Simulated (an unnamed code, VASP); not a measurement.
## LiTa4O: VASP beside the unnamed code

File INCAR:

```
SYSTEM = LiTa4O
PREC = Accurate
ENCUT = 520
EDIFF = 1E-7
ISMEAR = 0
SIGMA = 0.1
LREAL = .FALSE.
LASPH = .TRUE.
NELM = 100
ALGO = Normal
ISIF = 2
LWAVE = .FALSE.
LCHARG = .FALSE.
GGA = PE
NBANDS = 36
```

The input KPOINTS:

```
Automatic mesh
0
G
  6 6 2
  0 0 0
```

The input POSCAR:

```
LiTa4O
1.0
    2.8583504100      0.0000000000      0.0000000000
   -1.4291752000      2.4754040600      0.0000000000
    0.0000000000      0.0000000000     11.3282198900
Li Ta O
1 4 1
Direct
    0.0000000000      0.0000000000      0.5000000000
    0.6666666700      0.3333333300      0.6276410200
    0.0000000000      0.0000000000      0.8771510100
    0.0000000000      0.0000000000      0.1228489900
    0.6666666700      0.3333333300      0.3723589800
    0.6666666700      0.3333333300      0.0000000000
```

Input for the unnamed code:

```yaml
crystal:
  lattice:
    - [2.85835041, 0.0, 0.0]
    - [-1.4291752, 2.47540406, 0.0]
    - [0.0, 0.0, 11.32821989]
  atoms:
    - { symbol: Li, position: [0.0, 0.0, 0.5] }
    - { symbol: Ta, position: [0.66666667, 0.33333333, 0.62764102] }
    - { symbol: Ta, position: [0.0, 0.0, 0.87715101] }
    - { symbol: Ta, position: [0.0, 0.0, 0.12284899] }
    - { symbol: Ta, position: [0.66666667, 0.33333333, 0.37235898] }
    - { symbol: O, position: [0.66666667, 0.33333333, 0.0] }
basis:
  ecutwfc: 420
kpoints:
  mp_grid: { grid: [6, 6, 2] }
hamiltonian:
  xc: pbe
scf:
  occupations: { method: gaussian, width: 0.1 }
  lower_state_search: "off"
output:
  forces: true
  stress: true
  eigenvalues: true
```

Change from the starting cell: species swapped into the NbWSe4 type (P-6m2, No. 187).

Alike in both runs: task single point; functional PBE; k mesh 6 × 6 × 2; occupations gaussian, width 0.1 eV; no spin polarisation.

|  | VASP | unnamed code |
| --- | --- | --- |
| version | VASP 6.6.1 | unnamed code |
| potentials or method | VASP PAW PBE potentials, release 64 (Li_sv, Ta_pv, O) | scalar-relativistic, plane waves, PAW |
| plane-wave cutoff (eV) | 520 | 420 |
| valence electrons in the cell | 53 | 61 |

The unnamed code gave:

* gap on the k mesh at the Fermi level (eV): none
* rms of the force components (eV/Å): 2.877

Q: Estimate VASP's values.

A: gap on the k mesh at the Fermi level (eV): none; rms of the force components (eV/Å): 2.891.

Atom by atom the forces differ by 0.023 eV/Å (rms over components). A gap of «none» marks a metal or a gap that the smearing closes. With one functional, cell and mesh, what is left measures potentials, basis and numerics. VASP's potentials hold 53 valence electrons a cell and the unnamed code's 61, so a difference there can come from the potentials and not from the codes.

The k mesh is coarse, so the values compare programs but aren't converged. Neither program's run includes spin-orbit coupling. Noted on VASP's run: the cutoff is under 1.25 times that of the potentials, so the pressure is a little rough.

How long it took:

- unnamed code: 3.7 s of wall time on 1 thread of an Arm Neoverse V2, started by `dft run input.yaml --threads 1 --pin off --max-ram 2560MiB --backend cpu --events-out ev --progress --plain --runs-dir out`.

Each run was timed once on a shared host, so it is rough. A run may also have computed things that aren't shown. The unnamed code was a development build.
